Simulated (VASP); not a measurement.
# As in VASP: notebook

As is run at these levels: PBE; tasks: single point, relaxation of cell and atoms.

Program: VASP 6.6.1. These are calculated values, not measurements. Logs are shortened: lines on timing, memory, paths and dates and some standing lists are left out, and cuts for length are marked.

### 1 The cell of the first run

The typed cell holds 8 atoms: a = 5.017 Å, b = 5.026 Å, c = 8.194 Å, α = 89.64°, β = 90.52°, γ = 109.37°.

### 2 Single point, PBE

INCAR reads:

```
ALGO = Normal
EDIFF = 1E-7
ENCUT = 520
GGA = PE
ISIF = 2
ISMEAR = 0
LASPH = T
LCHARG = F
LREAL = F
LWAVE = F
NBANDS = 30
NELM = 60
PREC = Accurate
SIGMA = 0.1
```

KPOINTS reads:

```
k-points
0
Gamma
  4 4 2
```

POSCAR reads:

```
As
1.0
   -2.9118092386      2.8792926330      2.8986504072
    2.9104407691     -2.8876075069      2.9063441660
    5.8206871365      5.7672304271     -0.0099934700
As
8
Direct
    0.0329715775      0.0377717724      0.0358476204
    0.5326647598      0.5373037301      0.5357340279
    0.2873321303      0.7836699120      0.2136344061
    0.7870269847      0.2832865849      0.7137317002
    0.7513797578      0.1785618596      0.2493452763
    0.2511089745      0.6782053168      0.7491953904
    0.4288988153      0.5007966212      1.0012111015
    0.9286169999      0.0004042029      0.5013004773
```

Potentials or basis: VASP PAW PBE potentials, release 64 (As).

Command:

```console
$ cat potpaw_PBE.64/As/POTCAR > POTCAR
$ mpirun -np 1 vasp_std > vasp.out
```

OUTCAR:

```text
EDIFF = 1E-7
   ENCUT = 520
   GGA = PE
   ISIF = 2
   ISMEAR = 0
   LASPH = T
   LREAL = F
   NELM = 60
   PREC = Accurate

 ion  position               nearest neighbor table
   1  0.033  0.038  0.036-   5 2.51   7 2.53   3 2.53
   2  0.533  0.537  0.536-   6 2.51   8 2.53   4 2.53
   3  0.287  0.784  0.214-   7 2.51   5 2.52   1 2.53
   4  0.787  0.283  0.714-   8 2.51   6 2.52   2 2.53
   5  0.751  0.179  0.249-   1 2.51   8 2.52   3 2.52
   6  0.251  0.678  0.749-   2 2.51   7 2.52   4 2.52
   7  0.429  0.501  0.001-   3 2.51   6 2.52   1 2.53
   8  0.929  0.000  0.501-   4 2.51   5 2.52   2 2.53

  LATTYP: Found a triclinic cell.
 ALAT       =     5.0170841424
 B/A-ratio  =     1.0016799931
 C/A-ratio  =     1.6332172508
 COS(alpha) =     0.0062707411
 COS(beta)  =     0.0090526567
 COS(gamma) =     0.3317455321

  Lattice vectors:

 A1 = (  -2.9118092386,   2.8792926330,   2.8986504072)
 A2 = (  -2.9104407691,   2.8876075069,  -2.9063441660)
 A3 = (  -5.8206871365,  -5.7672304271,   0.0099934700)

Analysis of symmetry for initial positions (statically):
=====================================================================
 Subroutine PRICEL returns:
 Original cell was already a primitive cell.

 Routine SETGRP: Setting up the symmetry group for a
 triclinic supercell.

 Subroutine GETGRP returns: Found  1 space group operations
 (whereof  1 operations were pure point group operations)
 out of a pool of  2 trial point group operations.

The static configuration has the point symmetry C_1 .

Analysis of symmetry for dynamics (positions and initial velocities):
=====================================================================
 Subroutine PRICEL returns:
 Original cell was already a primitive cell.

 Routine SETGRP: Setting up the symmetry group for a
 triclinic supercell.

 Subroutine GETGRP returns: Found  1 space group operations
 (whereof  1 operations were pure point group operations)
 out of a pool of  2 trial point group operations.

The dynamic configuration has the point symmetry C_1 .

 Subroutine INISYM returns: Found  1 space group operations
 (whereof  1 operations are pure point group operations),
 and found     1 'primitive' translations

----------------------------------------------------------------------------------------

                                     Primitive cell

  volume of cell :     194.8894

  direct lattice vectors                    reciprocal lattice vectors
    -2.911809239  2.879292633  2.898650407    -0.085857401  0.086951899  0.172369756
     2.910440769 -2.887607507  2.906344166     0.085925437 -0.086423562  0.172161916
     5.820687137  5.767230427 -0.009993470     0.085886549  0.086711068  0.000144449

  length of vectors
     5.017084142  5.025512809  8.193988370     0.211289988  0.210931121  0.122046424

  position of ions in fractional coordinates (direct lattice)
     0.032971577  0.037771772  0.035847620
     0.532664760  0.537303730  0.535734028
     0.287332130  0.783669912  0.213634406
     0.787026985  0.283286585  0.713731700
     0.751379758  0.178561860  0.249345276
     0.251108974  0.678205317  0.749195390
     0.428898815  0.500796621  0.001211101
     0.928617000  0.000404203  0.501300477

  ion indices of the primitive-cell ions
   primitive index   ion index
                 1           1
                 2           2
                 3           3
                 4           4
                 5           5
                 6           6
                 7           7
                 8           8

----------------------------------------------------------------------------------------

 KPOINTS: k-points

Automatic generation of k-mesh.
 Grid dimensions read from file:
 generate k-points for:    4    4    2

 Generating k-lattice:

  Cartesian coordinates                     Fractional coordinates (reciprocal lattice)
    -0.021464350  0.021737975  0.043092439     0.250000000 -0.000000000  0.000000000
     0.021481359 -0.021605890  0.043040479     0.000000000  0.250000000 -0.000000000
     0.042943275  0.043355534  0.000072224     0.000000000 -0.000000000  0.500000000

  Length of vectors
     0.052822497  0.052732780  0.061023212

  Shift w.r.t. Gamma in fractional coordinates (k-lattice)
     0.000000000  0.000000000  0.000000000

 Subroutine IBZKPT returns following result:
 ===========================================

 Found     20 irreducible k-points:

 Following reciprocal coordinates:
            Coordinates               Weight
  0.000000  0.000000  0.000000      1.000000
  0.250000  0.000000 -0.000000      2.000000
  0.500000  0.000000 -0.000000      1.000000
  0.000000  0.250000 -0.000000      2.000000
  0.250000  0.250000 -0.000000      2.000000
  0.500000  0.250000 -0.000000      2.000000
[... 12 lines left out ...]
  0.250000  0.500000  0.500000      2.000000
  0.500000  0.500000  0.500000      1.000000
   k-points           NKPTS =     20   k-points in BZ     NKDIM =     20   number of bands    NBANDS=     30
   number of dos      NEDOS =    301   number of ions     NIONS =      8
   total plane-waves  NPLWV = 102400
   dimension x,y,z NGX =    40 NGY =   40 NGZ =   64
   dimension x,y,z NGXF=    80 NGYF=   80 NGZF=  128
   ions per type =               8
   NGX,Y,Z   is equivalent  to a cutoff of  13.25, 13.23, 12.98 a.u.
   NGXF,Y,Z  is equivalent  to a cutoff of  26.51, 26.46, 25.97 a.u.
 SYSTEM =  unknown system
   PREC   = accura    normal or accurate (medium, high low for compatibility)
   ISTART =      0    job   : 0-new  1-cont  2-samecut
   ICHARG =      2    charge: 1-file 2-atom 10-const
   ISPIN  =      1    spin polarized calculation?
   LNONCOLLINEAR =      F non collinear calculations
   LSORBIT =      F    spin-orbit coupling
   LASPH  =      T    aspherical Exc in radial PAW
   ENCUT  =  520.0 eV  38.22 Ry    6.18 a.u.   9.33  9.34 15.24*2*pi/ulx,y,z
   NELM   =     60;   NELMIN=  2; NELMDL= -5     # of ELM steps
   EDIFF  = 0.1E-06   stopping-criterion for ELM
   LREAL  =      F    real-space projection
   EDIFFG = 0.1E-05   stopping-criterion for IOM
   NSW    =      0    number of steps for IOM
   IBRION =     -1    ionic relax: 0-MD 1-quasi-New 2-CG
   NFREE  =      0    steps in history (QN), initial steepest desc. (CG)
   ISIF   =      2    stress and relaxation
   ISYM   =      2    0-nonsym 1-usesym 2-fastsym
   POTIM  = 0.5000    time-step for ionic-motion
   TEBEG  =    0.0;   TEEND  =   0.0 temperature during run
   PSTRESS=    0.0 pullay stress
   NELECT =      40.0000    total number of electrons
   NUPDOWN=      -1.0000    fix difference up-down
   EMIN   =  10.00;   EMAX   =-10.00  energy-range for DOS
   EFERMI =   0.00;   METHOD = LEGACY
   ISMEAR =     0;   SIGMA  =   0.10  broadening in eV -4-tet -1-fermi 0-gaus
   EFERMI_NEDOS =   21; number of points for ismear=-14 and -15
   IALGO  =     38    algorithm
   IMIX   =      4    mixing-type and parameters
     AMIX     =   0.40;   BMIX     =  1.00
     AMIX_MAG =   1.60;   BMIX_MAG =  1.00
  volume/ion in A,a.u.               =      24.36       164.40
  Fermi-wavevector in a.u.,A,eV,Ry     =   0.965677  1.824866 12.687880  0.932533
  Thomas-Fermi vector in A             =   2.095414
   LORBIT       =      0    0 simple, 1 ext, 2 COOP (PROOUT), +10 PAW based schemes
   GGA     = PE    functional components
   LHFCALC =     F    Hartree Fock is set to
   AEXX    =    0.0000 exact exchange contribution
   IVDW    =     0    specifies the selected vdW correction
   LEPSILON=     F    determine dielectric tensor
   LRPA    =     F    only Hartree local field effects (RPA)
 non-spin polarized calculation
 Gauss-broadening in eV      SIGMA  =   0.10
  energy-cutoff  :      520.00
  volume of cell :      194.89
 maximum number of plane-waves:      5267
 NGX is ok and might be reduce to    40

 number of electron      40.0000000 magnetization

 Free energy of the ion-electron system (eV)
  ---------------------------------------------------
  ext. energy  EPLUGINS =         0.00000000
  ---------------------------------------------------
  free energy    TOTEN  =       -37.14186458 eV

  energy without entropy =      -37.14186458  energy(sigma->0) =      -37.14186458

 E-fermi :   3.9344     XC(G=0):  -9.3247

 val. band max:        3.4842632311   @ k =   0.5000   0.2500   0.5000
 cond. band min:       4.5787999520   @ k =   0.2500   0.0000   0.5000
 fundamental gap:      1.0945367210
 Fermi energy:         3.9343918137

 k-point     1 :       0.0000    0.0000    0.0000
  band No.  band energies     occupation
      1     -10.2779      2.00000
      2      -9.1359      2.00000
      3      -7.9573      2.00000
      4      -5.9829      2.00000
      5      -5.2909      2.00000
      6      -5.2440      2.00000
[... 22 lines left out ...]
     29       9.0044      0.00000
     30       9.2352      0.00000

 k-point     2 :       0.2500    0.0000   -0.0000
  band No.  band energies     occupation
      1      -9.9774      2.00000
      2      -8.8948      2.00000
      3      -8.1001      2.00000
      4      -6.5235      2.00000
      5      -6.3327      2.00000
      6      -5.5759      2.00000
[... 22 lines left out ...]
     29       7.7729      0.00000
     30       8.5748      0.00000

 k-point     3 :       0.5000    0.0000   -0.0000
  band No.  band energies     occupation
      1      -9.1942      2.00000
      2      -9.1936      2.00000
      3      -7.7744      2.00000
      4      -7.7735      2.00000
      5      -6.1767      2.00000
      6      -6.1752      2.00000
[... 550 lines left out ...]
     29       7.7972      0.00000
     30       8.0792      0.00000

 k-point    20 :       0.5000    0.5000    0.5000
  band No.  band energies     occupation
      1      -8.8159      2.00000
      2      -8.8155      2.00000
      3      -7.8952      2.00000
      4      -7.8942      2.00000
      5      -6.8871      2.00000
      6      -6.8863      2.00000
[... 22 lines left out ...]
     29       8.1363      0.00000
     30       8.1377      0.00000

------------------------ aborting loop because EDIFF is reached ----------------------------------------

  FORCE on cell =-STRESS in cart. coord.  units (eV):
  Direction    XX          YY          ZZ          XY          YZ          ZX
  --------------------------------------------------------------------------------------
  -------------------------------------------------------------------------------------
  Total        0.2541104      0.4115811      0.2036139      0.0254146      0.0116205      0.0029347
  in kB        2.0890306      3.3835901      1.6739005      0.2089322      0.0955316      0.0241264
  external PRESSURE =       2.3821737 kB  Pullay stress =       0.0000000 kB

 VOLUME and BASIS-vectors are now :
 -----------------------------------------------------------------------------
  energy-cutoff  :      520.00
  volume of cell :      194.89
      direct lattice vectors                 reciprocal lattice vectors
    -2.911809239  2.879292633  2.898650407    -0.085857401  0.086951899  0.172369756
     2.910440769 -2.887607507  2.906344166     0.085925437 -0.086423562  0.172161916
     5.820687137  5.767230427 -0.009993470     0.085886549  0.086711068  0.000144449

 POSITION                                       TOTAL-FORCE (eV/Angst)
 -----------------------------------------------------------------------------------
      0.22258      0.19261      0.20499        -0.022227     -0.011070     -0.049191
      3.13111      3.07188      3.10024        -0.020846     -0.008091     -0.048657
      2.68767     -0.20354      3.10835         0.022924      0.015819     -0.046084
      2.68723      5.56432      3.09751         0.021356      0.012567     -0.047263
     -0.21682      3.08586      2.69446         0.020132     -0.011524      0.045049
      5.60353      3.08541      2.69149         0.022151     -0.012249      0.047652
      0.21572     -0.20419      2.69870        -0.021733      0.007569      0.048181
      0.21513      5.56371      2.68790        -0.021757      0.006979      0.050313
 -----------------------------------------------------------------------------------
    total drift:                               -0.000019     -0.000067     -0.000029

  FREE ENERGIE OF THE ION-ELECTRON SYSTEM (eV)
  ---------------------------------------------------
  free  energy   TOTEN  =       -37.1418645812 eV

  energy  without entropy=      -37.1418645811  energy(sigma->0) =      -37.14186458
```

Run time: 72 s. Hardware: 1 thread of AMD EPYC 9R45 (Zen 5), shared host; peak memory 0.3 GiB.

What came out:

```yaml
Free_energy: -37.1419 eV
Pressure: 0.2 GPa
Largest_force: 0.055 eV/Å
Band_gap_on_the_k_mesh: 1.09 eV
```

Forces on the atoms (eV/Å):
```
As  -0.022 -0.011 -0.049
As  -0.021 -0.008 -0.049
As   0.023  0.016 -0.046
As   0.021  0.013 -0.047
As   0.020 -0.012  0.045
As   0.022 -0.012  0.048
As  -0.022  0.008  0.048
As  -0.022  0.007  0.050
```

A k mesh can miss the band edges.

### 3 Relaxation of cell and atoms, PBE

INCAR reads:

```
PREC = Accurate ; ENCUT = 600
EDIFF = 1E-7 ; ISMEAR = 0
SIGMA = 0.02 ; LREAL = False
LASPH = True ; NELM = 100
ALGO = Normal ; ISIF = 3
LWAVE = False ; LCHARG = False
GGA = PE ; IBRION = 2
NSW = 100 ; EDIFFG = -0.01
```

KPOINTS reads:

```
regular mesh
0
Gamma
  8 8 8
```

POSCAR reads:

```
As
1.0
   -2.8897076105      2.8897076105      2.8897076105
    2.8897076105     -2.8897076105      2.8897076105
    2.8897076105      2.8897076105     -2.8897076105
As
4
Direct
    0.0698485237      0.0698485237      0.0698485237
    0.5000000000      0.0000000000      0.4301514763
    0.0000000000      0.4301514763      0.5000000000
    0.4301514763      0.5000000000      0.0000000000
```

Potentials or basis: VASP PAW PBE potentials, release 64 (As).

Command:

```console
$ cat potpaw_PBE.64/As/POTCAR > POTCAR
$ mpirun -np 1 vasp_std > vasp.out
```

Wall time 2 min (1 thread of AMD EPYC 9R45 (Zen 5), shared host); peak memory 0.24 GiB.

The run converged. Its results:

```yaml
Free_energy: -18.5451 eV
Relaxed_volume: 24.50 Å³/atom
Relaxed_cell: a = 5.030 Å, b = 5.030 Å, c = 5.030 Å, α = 109.47°, β = 109.47°, γ = 109.47°
Space_group_after_relaxing_to_0.1_Å: I2_13 (No. 199)
Energy_gained_by_relaxing: 0.6 meV/atom
Ionic_steps: 5
Pressure_after_relaxing: 0.0 GPa
Largest_force_after_relaxing: 0.007 eV/Å
Band_gap_on_the_k_mesh: 0.78 eV (least direct gap 1.36 eV)
```

Forces on the atoms (eV/Å):
```
As   0.004  0.004  0.004
As  -0.004 -0.004  0.004
As  -0.004  0.004 -0.004
As   0.004 -0.004 -0.004
```

The path:
```
step  energy change (eV)  largest force (eV/Å)  pressure (GPa)  volume (Å³)
   1              0.0000                0.0015            0.52        96.52
   2             -0.0011                0.0772           -0.18        97.61
   3             -0.0013                0.0568            0.00        97.31
   4             -0.0018                0.0434            0.01        97.49
   5             -0.0025                0.0068            0.01        97.98
```

Final structure:
```
As
1.0
    -2.90422    2.90422    2.90422
     2.90422   -2.90422    2.90422
     2.90422    2.90422   -2.90422
As
4
Direct
  0.07178 0.07178 0.07178
  0.50000 0.00000 0.42822
  0.00000 0.42822 0.50000
  0.42822 0.50000 0.00000
```

Levels at points of the mesh, in eV from the valence-band top:
```csv
k point,band 8,band 9,band 10,band 11,band 12,band 13
"(0.00, 0.00, 0.00)",-2.95,-2.95,-2.43,1.91,1.91,1.91
"(0.50, 0.00, 0.00)",-1.88,-0.80,-0.71,1.10,1.60,2.61
"(0.50, 0.50, 0.50)",-1.24,-1.24,-1.24,4.01,4.01,4.01
```
